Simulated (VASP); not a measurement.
# Bi (Fd-3m) in VASP: further runs

Runs on Bi. Level: LDA. Tasks: single point.

Everything below comes from runs of VASP 6.6.1. Logs are shortened: lines on timing, memory, paths and dates and some standing lists are left out, and cuts for length are marked.

## (1) The cell of the first run

The structure is cubic, space group Fd-3m (No. 227). The conventional cell has a = 5.816 Å, b = 5.816 Å, c = 5.816 Å, α = 90.00°, β = 90.00°, γ = 90.00°. Bi (site symmetry -43m) has 4 Bi at 2.52 Å within 3.3 Å.

This isn't the form of Bi at room conditions, which is rhombohedral.

## (2) Single point, LDA (24.59 Å³/atom)

INCAR

```
SYSTEM = Bi
PREC = Accurate
ENCUT = 500
EDIFF = 1E-6
ISMEAR = -1
SIGMA = 0.08
LREAL = .FALSE.
LASPH = .TRUE.
NELM = 120
ALGO = Normal
ISIF = 2
LWAVE = .FALSE.
LCHARG = .FALSE.
GGA = CA
NBANDS = 22
GGA_COMPAT = .FALSE.
```

KPOINTS

```
regular mesh
0
G
  11 11 11
  0 0 0
```

POSCAR

```
Bi
1.0
    0.0000000000      2.9078105204      2.9078105204
    2.9078105204      0.0000000000      2.9078105204
    2.9078105204      2.9078105204      0.0000000000
Bi
2
Direct
   -0.1250000000     -0.1250000000     -0.1250000000
    0.1250000000      0.1250000000      0.1250000000
```

Potentials or basis: VASP PAW LDA potentials, release 64 (Bi_d).

Run with:

```
$ cat potpaw_LDA.64/Bi_d/POTCAR > POTCAR
$ mpirun -np 1 vasp_std > vasp.out
```

OUTCAR:

```text
SYSTEM = Bi
   PREC = Accurate
   ENCUT = 500
   EDIFF = 1E-6
   ISMEAR = -1
   LREAL = .FALSE.
   LASPH = .TRUE.
   NELM = 120
   ISIF = 2
   GGA = CA

 ion  position               nearest neighbor table
   1  0.875  0.875  0.875-   2 2.52   2 2.52   2 2.52   2 2.52
   2  0.125  0.125  0.125-   1 2.52   1 2.52   1 2.52   1 2.52

  LATTYP: Found a face centered cubic cell.
 ALAT       =     5.8156210408

  Lattice vectors:

 A1 = (   0.0000000000,   2.9078105204,   2.9078105204)
 A2 = (   2.9078105204,   0.0000000000,   2.9078105204)
 A3 = (   2.9078105204,   2.9078105204,   0.0000000000)

Analysis of symmetry for initial positions (statically):
=====================================================================
 Subroutine PRICEL returns:
 Original cell was already a primitive cell.

 Routine SETGRP: Setting up the symmetry group for a
 face centered cubic supercell.

 Subroutine GETGRP returns: Found 48 space group operations
 (whereof 12 operations were pure point group operations)
 out of a pool of 48 trial point group operations.

The static configuration has the point symmetry D_3d.
 The point group associated with its full space group is O_h .

Analysis of symmetry for dynamics (positions and initial velocities):
=====================================================================
 Subroutine PRICEL returns:
 Original cell was already a primitive cell.

 Routine SETGRP: Setting up the symmetry group for a
 face centered cubic supercell.

 Subroutine GETGRP returns: Found 48 space group operations
 (whereof 12 operations were pure point group operations)
 out of a pool of 48 trial point group operations.

The dynamic configuration has the point symmetry D_3d.
 The point group associated with its full space group is O_h .

 Subroutine INISYM returns: Found 48 space group operations
 (whereof 12 operations are pure point group operations),
 and found     1 'primitive' translations

----------------------------------------------------------------------------------------

                                     Primitive cell

  volume of cell :      49.1732

  direct lattice vectors                    reciprocal lattice vectors
     0.000000000  2.907810520  2.907810520    -0.171950681  0.171950681  0.171950681
     2.907810520  0.000000000  2.907810520     0.171950681 -0.171950681  0.171950681
     2.907810520  2.907810520  0.000000000     0.171950681  0.171950681 -0.171950681
[... 74 lines left out ...]
 SYSTEM =  Bi
   PREC   = accura    normal or accurate (medium, high low for compatibility)
   ISTART =      0    job   : 0-new  1-cont  2-samecut
   ICHARG =      2    charge: 1-file 2-atom 10-const
   ISPIN  =      1    spin polarized calculation?
   LNONCOLLINEAR =      F non collinear calculations
   LSORBIT =      F    spin-orbit coupling
   LASPH  =      T    aspherical Exc in radial PAW
   ENCUT  =  500.0 eV  36.75 Ry    6.06 a.u.   7.50  7.50  7.50*2*pi/ulx,y,z
   NELM   =    120;   NELMIN=  2; NELMDL= -5     # of ELM steps
   EDIFF  = 0.1E-05   stopping-criterion for ELM
   LREAL  =      F    real-space projection
   EDIFFG = 0.1E-04   stopping-criterion for IOM
   NSW    =      0    number of steps for IOM
   IBRION =     -1    ionic relax: 0-MD 1-quasi-New 2-CG
   NFREE  =      0    steps in history (QN), initial steepest desc. (CG)
   ISIF   =      2    stress and relaxation
   ISYM   =      2    0-nonsym 1-usesym 2-fastsym
   POTIM  = 0.5000    time-step for ionic-motion
   TEBEG  =    0.0;   TEEND  =   0.0 temperature during run
   PSTRESS=    0.0 pullay stress
   NELECT =      30.0000    total number of electrons
   NUPDOWN=      -1.0000    fix difference up-down
   EMIN   =  10.00;   EMAX   =-10.00  energy-range for DOS
   EFERMI =   0.00;   METHOD = LEGACY
   ISMEAR =    -1;   SIGMA  =   0.08  broadening in eV -4-tet -1-fermi 0-gaus
   EFERMI_NEDOS =   21; number of points for ismear=-14 and -15
   IALGO  =     38    algorithm
   IMIX   =      4    mixing-type and parameters
     AMIX     =   0.40;   BMIX     =  1.00
     AMIX_MAG =   1.60;   BMIX_MAG =  1.00
  volume/ion in A,a.u.               =      24.59       165.92
  Fermi-wavevector in a.u.,A,eV,Ry     =   1.388478  2.623844 26.230297  1.927872
  Thomas-Fermi vector in A             =   2.512601
   LORBIT       =      0    0 simple, 1 ext, 2 COOP (PROOUT), +10 PAW based schemes
   GGA     = CA    functional components
   LHFCALC =     F    Hartree Fock is set to
   AEXX    =    0.0000 exact exchange contribution
   IVDW    =     0    specifies the selected vdW correction
   LEPSILON=     F    determine dielectric tensor
   LRPA    =     F    only Hartree local field effects (RPA)
 non-spin polarized calculation
  energy-cutoff  :      500.00
  volume of cell :       49.17
 maximum number of plane-waves:      1267
 NGX is ok and might be reduce to    30

 number of electron      29.9999993 magnetization

 Free energy of the ion-electron system (eV)
  ---------------------------------------------------
  ext. energy  EPLUGINS =         0.00000000
  ---------------------------------------------------
  free energy    TOTEN  =        -2.79823512 eV

  energy without entropy =       -2.78149590  energy(sigma->0) =       -2.78986551

 E-fermi :  11.6180     XC(G=0): -11.3660

 val. band max:       11.5552889090   @ k =   0.3636   0.2727   0.0000
 cond. band min:      11.6482717867   @ k =   0.2727   0.2727   0.0000
 fundamental gap:      0.0929828777
 Fermi energy:        11.6180361808

 k-point     1 :       0.0000    0.0000    0.0000
  band No.  band energies     occupation
      1     -13.4621      2.00000
      2     -13.4621      2.00000
      3     -13.4621      2.00000
      4     -13.2490      2.00000
      5     -13.2490      2.00000
      6     -12.1975      2.00000
[... 589 lines left out ...]
     21      19.0332      0.00000
     22      20.6525      0.00000

 [... further k-points ...]
[... 5 lines left out ...]
  --------------------------------------------------------------------------------------
  -------------------------------------------------------------------------------------
  Total       23.9788119     23.9788119     23.9788119      0.0000000      0.0000000      0.0000000
  in kB      781.2858122    781.2858122    781.2858122      0.0000000      0.0000000      0.0000000
  external PRESSURE =     781.2858122 kB  Pullay stress =       0.0000000 kB

 VOLUME and BASIS-vectors are now :
 -----------------------------------------------------------------------------
  energy-cutoff  :      500.00
  volume of cell :       49.17
      direct lattice vectors                 reciprocal lattice vectors
     0.000000000  2.907810520  2.907810520    -0.171950681  0.171950681  0.171950681
     2.907810520  0.000000000  2.907810520     0.171950681 -0.171950681  0.171950681
     2.907810520  2.907810520  0.000000000     0.171950681  0.171950681 -0.171950681

 POSITION                                       TOTAL-FORCE (eV/Angst)
 -----------------------------------------------------------------------------------
      5.08867      5.08867      5.08867         0.000000     -0.000000      0.000000
      0.72695      0.72695      0.72695        -0.000000      0.000000     -0.000000
 -----------------------------------------------------------------------------------
    total drift:                               -0.000000      0.000000      0.000000

  FREE ENERGIE OF THE ION-ELECTRON SYSTEM (eV)
  ---------------------------------------------------
  free  energy   TOTEN  =        -2.7982351165 eV

  energy  without entropy=       -2.7814959038  energy(sigma->0) =       -2.78986551
```

OSZICAR:

```text
N       E                     dE             d eps       ncg     rms          rms(c)
DAV:   1     0.315016164478E+03    0.31502E+03   -0.16089E+04  2482   0.181E+03
DAV:   2     0.248287295644E+02   -0.29019E+03   -0.28248E+03  2530   0.464E+02
DAV:   3    -0.205437599049E+01   -0.26883E+02   -0.26422E+02  2950   0.151E+02
DAV:   4    -0.295779572280E+01   -0.90342E+00   -0.90196E+00  3028   0.292E+01
DAV:   5    -0.300310561723E+01   -0.45310E-01   -0.45307E-01  3684   0.594E+00    0.261E+00
DAV:   6    -0.286312766833E+01    0.13998E+00   -0.51232E-02  3604   0.158E+00    0.144E+00
DAV:   7    -0.279885991311E+01    0.64268E-01   -0.62485E-02  3268   0.175E+00    0.146E-01
DAV:   8    -0.279824608747E+01    0.61383E-03   -0.35850E-03  3260   0.412E-01    0.231E-02
DAV:   9    -0.279823531787E+01    0.10770E-04   -0.16379E-04  3096   0.944E-02    0.112E-02
DAV:  10    -0.279823511762E+01    0.20025E-06   -0.10924E-05  3294   0.370E-02    0.149E-03
DAV:  11    -0.279823511650E+01    0.11128E-08   -0.25478E-07  1756   0.692E-03
   1 F= -.27982351E+01 E0= -.27898655E+01  d E =-.167392E-01
```

It took 42 s on 1 thread of Intel Xeon (Emerald Rapids), shared host; peak memory 0.17 GiB.

Results:

- Free energy: -2.7982 eV
- Pressure: 78.1 GPa
- Band gap on the k mesh: zero (bands 15 and 16 overlap by 2.19 eV)

Caveat: the cell stands under pressure; spin-orbit coupling is left out, which moves the levels of the heavy elements.

## (3) Single point, LDA (33.53 Å³/atom)

This run uses another cell than the first one, of 33.53 Å³/atom.

INCAR

```
SYSTEM = Bi
ALGO = Normal ; EDIFF = 1E-6
ENCUT = 500 ; GGA = CA
GGA_COMPAT = .False. ; ISIF = 2
ISMEAR = -1 ; LASPH = .True.
LCHARG = .True. ; LELF = .True.
LREAL = .False. ; LVHAR = .True.
LWAVE = .False. ; NBANDS = 22
NELM = 120 ; PREC = Accurate
SIGMA = 0.08
```

KPOINTS

```
k-points
0
Gamma
  11 11 11
  0 0 0
```

POSCAR

```
Bi
1.0
    0.0000000000      3.2245241069      3.2245241069
    3.2245241069      0.0000000000      3.2245241069
    3.2245241069      3.2245241069      0.0000000000
Bi
2
Direct
   -0.1250000000     -0.1250000000     -0.1250000000
    0.1250000000      0.1250000000      0.1250000000
```

Potentials or basis: VASP PAW LDA potentials, release 64 (Bi_d).

Run with:

```
$ cat potpaw_LDA.64/Bi_d/POTCAR > POTCAR
$ mpirun -np 1 vasp_std > vasp.out
```

It took 57 s on 1 thread of Intel Xeon (Emerald Rapids), shared host; peak memory 0.2 GiB.

It converged, with:

| Item | Value |
| --- | --- |
| Free energy | -7.5075 eV |
| Pressure | 19.1 GPa |
| Band gap on the k mesh | zero (bands 15 and 16 overlap by 1.32 eV) |

Levels at points of the mesh, in eV from the Fermi level:
| k point | band 12 | band 13 | band 14 | band 15 | band 16 | band 17 | band 18 | band 19 |
| --- | --- | --- | --- | --- | --- | --- | --- | --- |
| (0.00, 0.00, 0.00) | -6.23 | -1.61 | -1.61 | -1.61 | 0.84 | 0.84 | 0.84 | 3.15 |

Caveat: the cell stands under pressure; spin-orbit coupling is left out, which moves the levels of the heavy elements.

## (4) Single point, LDA (17.88 Å³/atom)

This run uses another cell than the first one, of 17.88 Å³/atom.

INCAR

```
SYSTEM = Bi
PREC = Accurate
ENCUT = 500
EDIFF = 1E-6
ISMEAR = -1
SIGMA = 0.08
LREAL = .False.
LASPH = .True.
NELM = 120
ALGO = Normal
ISIF = 2
LWAVE = .False.
LCHARG = .True.
LELF = .True.
LVHAR = .True.
NBANDS = 22
GGA_COMPAT = .False.
```

KPOINTS

```
regular mesh
0
Gamma
  11 11 11
  0 0 0
```

POSCAR

```
Bi
1.0
    0.0000000000      2.6149609277      2.6149609277
    2.6149609277      0.0000000000      2.6149609277
    2.6149609277      2.6149609277      0.0000000000
Bi
2
Direct
   -0.1250000000     -0.1250000000     -0.1250000000
    0.1250000000      0.1250000000      0.1250000000
```

Run with:

```
$ cat potpaw_LDA.64/Bi_d/POTCAR > POTCAR
$ mpirun -np 1 vasp_std > vasp.out
```

Run time: 31 s. Hardware: 1 thread of Intel Xeon (Emerald Rapids), shared host; peak memory 0.16 GiB.

Results (log left out):

```yaml
Free_energy: 9.2058 eV
Pressure: 243.0 GPa
Band_gap_on_the_k_mesh: zero (bands 15 and 16 overlap by 3.17 eV)
```

Levels at points of the mesh, in eV from the Fermi level:
| k point | band 13 | band 14 | band 15 | band 16 | band 17 | band 18 |
| --- | --- | --- | --- | --- | --- | --- |
| (0.00, 0.00, 0.00) | -1.96 | -1.96 | -1.96 | 0.05 | 0.05 | 0.05 |

Caveat: the cell stands under pressure; spin-orbit coupling is left out, which moves the levels of the heavy elements.

## (5) Single point, LDA (29.06 Å³/atom)

This run uses another cell than the first one, of 29.06 Å³/atom.

INCAR

```
PREC = Accurate ; ENCUT = 500
EDIFF = 1E-6 ; ISMEAR = -1
SIGMA = 0.08 ; LREAL = False
LASPH = True ; NELM = 120
ALGO = Normal ; ISIF = 2
LWAVE = False ; LCHARG = False
GGA = CA ; NBANDS = 22
GGA_COMPAT = False
```

KPOINTS

```
Automatic mesh
0
Gamma
  11 11 11
```

POSCAR

```
Bi
1.0
    0.0000000000      3.0743241682      3.0743241682
    3.0743241682      0.0000000000      3.0743241682
    3.0743241682      3.0743241682      0.0000000000
Bi
2
Direct
   -0.1250000000     -0.1250000000     -0.1250000000
    0.1250000000      0.1250000000      0.1250000000
```

Run with:

```
$ cat potpaw_LDA.64/Bi_d/POTCAR > POTCAR
$ mpirun -np 1 vasp_std > vasp.out
```

Wall time 30 s (1 thread of Intel Xeon 8481C, shared host); peak memory 0.18 GiB.

The run converged. Its results:

```
Free energy            : -5.9439 eV
Pressure               : 39.0 GPa
Band gap on the k mesh : zero (bands 15 and 16 overlap by 1.71 eV)
```

Levels at points of the mesh, in eV from the Fermi level:
| k point | band 12 | band 13 | band 14 | band 15 | band 16 | band 17 | band 18 | band 19 |
| --- | --- | --- | --- | --- | --- | --- | --- | --- |
| (0.00, 0.00, 0.00) | -5.45 | -1.77 | -1.77 | -1.77 | 0.72 | 0.72 | 0.72 | 2.95 |

Caveat: the cell stands under pressure; spin-orbit coupling is left out, which moves the levels of the heavy elements.

## (6) Single point, LDA (33.53 Å³/atom)

This run uses another cell than the first one, of 33.53 Å³/atom.

INCAR

```
  PREC = Accurate
  ENCUT = 500
  EDIFF = 1E-6
  ISMEAR = -1
  SIGMA = 0.08
  LREAL = F
  LASPH = T
  NELM = 120
  ALGO = Normal
  ISIF = 2
  LWAVE = F
  LCHARG = F
  GGA = CA
  NBANDS = 22
  GGA_COMPAT = F
```

KPOINTS is that of step 5.

POSCAR

```
Bi
1.0
    0.0000000000      3.2245241069      3.2245241069
    3.2245241069      0.0000000000      3.2245241069
    3.2245241069      3.2245241069      0.0000000000
Bi
2
Direct
   -0.1250000000     -0.1250000000     -0.1250000000
    0.1250000000      0.1250000000      0.1250000000
```

Potentials or basis: VASP PAW LDA potentials, release 64 (Bi_d).

Run with:

```
$ cat potpaw_LDA.64/Bi_d/POTCAR > POTCAR
$ mpirun -np 1 vasp_std > vasp.out
```

It took 42 s on 1 thread of Intel Xeon 8481C, shared host; peak memory 0.2 GiB.

The run converged. Its results:

```
Free energy            : -7.5075 eV
Pressure               : 19.1 GPa
Band gap on the k mesh : zero (bands 15 and 16 overlap by 1.32 eV)
```

Levels at points of the mesh, in eV from the Fermi level:
```
           k point  band 13  band 14  band 15  band 16  band 17  band 18
(0.00, 0.00, 0.00)    -1.61    -1.61    -1.61     0.84     0.84     0.84
```

Caveat: the cell stands under pressure; spin-orbit coupling is left out, which moves the levels of the heavy elements.

## (7) Single point, LDA (38.00 Å³/atom)

This run uses another cell than the first one, of 38.00 Å³/atom.

INCAR

```
SYSTEM = Bi
PREC = Accurate ; ENCUT = 500
EDIFF = 1E-6 ; ISMEAR = -1
SIGMA = 0.08 ; LREAL = .FALSE.
LASPH = .TRUE. ; NELM = 120
ALGO = Normal ; ISIF = 2
LWAVE = .FALSE. ; LCHARG = .FALSE.
GGA = CA ; NBANDS = 22
GGA_COMPAT = .FALSE.
```

KPOINTS

```
Automatic mesh
0
G
  11 11 11
  0 0 0
```

POSCAR

```
Bi
1.0
    0.0000000000      3.3619004469      3.3619004469
    3.3619004469      0.0000000000      3.3619004469
    3.3619004469      3.3619004469      0.0000000000
Bi
2
Direct
   -0.1250000000     -0.1250000000     -0.1250000000
    0.1250000000      0.1250000000      0.1250000000
```

Run with:

```
$ cat potpaw_LDA.64/Bi_d/POTCAR > POTCAR
$ mpirun -np 1 vasp_std > vasp.out
```

Run time: 29 s. Hardware: 1 thread of Intel Xeon 8481C, shared host; peak memory 0.21 GiB.

Results (log left out):

| Property | Result |
| --- | --- |
| Free energy | -8.2414 eV |
| Pressure | 8.2 GPa |
| Band gap on the k mesh | zero (bands 15 and 16 overlap by 1.03 eV) |

Levels at points of the mesh, in eV from the Fermi level:
```
           k point  band 12  band 13  band 14  band 15  band 16  band 17  band 18  band 19
(0.00, 0.00, 0.00)    -6.86    -1.49    -1.49    -1.49     0.89     0.89     0.89     3.22
```

Caveat: the cell stands under pressure; spin-orbit coupling is left out, which moves the levels of the heavy elements.

## (8) Summary

```csv
cell,gap on the mesh (eV),pressure (GPa)
"a = 4.112 Å, angles 60.0°, 2 atoms",none,78.1
"a = 4.560 Å, angles 60.0°, 2 atoms",none,19.1
"a = 3.698 Å, angles 60.0°, 2 atoms",none,243.0
"a = 4.348 Å, angles 60.0°, 2 atoms",none,39.0
"a = 4.754 Å, angles 60.0°, 2 atoms",none,8.2
```

Alike in all rows: task single point; level LDA; potentials or basis VASP PAW LDA potentials, release 64 (Bi_d); no spin polarisation; k mesh 11 × 11 × 11; cutoff (eV) 500; smearing fermi-dirac 0.08 eV.

Caveats: the cell stands under pressure; spin-orbit coupling is left out, which moves the levels of the heavy elements.

Absolute energies hang on the potentials; compare differences alone.

The gap in the log of VASP goes by the Fermi energy; the results here count the filled bands.